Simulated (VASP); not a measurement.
A run of VASP 6.6.1 is set up as follows.

File POSCAR:

```
FeO
1.0
    1.5188209023      0.8768916568      2.5195772846
   -1.5188209023      0.8768916568      2.5195772846
    0.0000000000     -1.7537833136      2.5195772846
Fe O
1 1
Direct
    0.0000000000      0.0000000000      0.0000000000
    0.5000000000      0.5000000000      0.5000000000
```

INCAR.step1

```
ALGO = Normal ; EDIFF = 1E-6
ENCUT = 520 ; GGA = PS
ISIF = 2 ; ISMEAR = -1
ISPIN = 2 ; LASPH = T
LCHARG = T ; LMAXMIX = 4
LREAL = F ; LWAVE = F
MAGMOM = 3 0 ; NBANDS = 18
NELM = 150 ; PREC = Accurate
SIGMA = 0.05
```

Contents of KPOINTS.step1:

```
k-points
0
Gamma
  11 11 11
```

File INCAR.step2:

```
ALGO = Normal ; EDIFF = 1E-6
ENCUT = 520 ; GGA = PS
ICHARG = 11 ; ISIF = 2
ISMEAR = -5 ; ISPIN = 2
LASPH = T ; LCHARG = F
LMAXMIX = 4 ; LORBIT = 11
LREAL = F ; LWAVE = F
MAGMOM = 3 0 ; NBANDS = 18
NEDOS = 2001 ; NELM = 150
PREC = Accurate ; SIGMA = 0.05
```

File KPOINTS.step2:

```
k-points
0
Gamma
  17 17 17
```

Potentials or basis: VASP PAW PBE potentials, release 64 (Fe, O).

Command:

```console
$ cat potpaw_PBE.64/Fe/POTCAR potpaw_PBE.64/O/POTCAR > POTCAR
$ cp INCAR.step1 INCAR
$ cp KPOINTS.step1 KPOINTS
$ mpirun -np 1 vasp_std > vasp.out
$ cp INCAR.step2 INCAR
$ cp KPOINTS.step2 KPOINTS
$ mpirun -np 1 vasp_std > vasp.out
```

Task: Estimate the site moments.

Result: Fe +3.61; O +0.30 μB.

Task: What does it give for the net moment?

Result: 4.00 μB per cell.

Caveat: a cell with one magnetic atom can't hold antiferromagnetic order, which such compounds often take.

The VASP run behind this (2 atoms in its input) took 3.3 min (wall time) on one MPI rank of Intel Xeon Platinum 8259CL (Skylake/Cascade Lake). The host was shared with other jobs, which can slow a run.
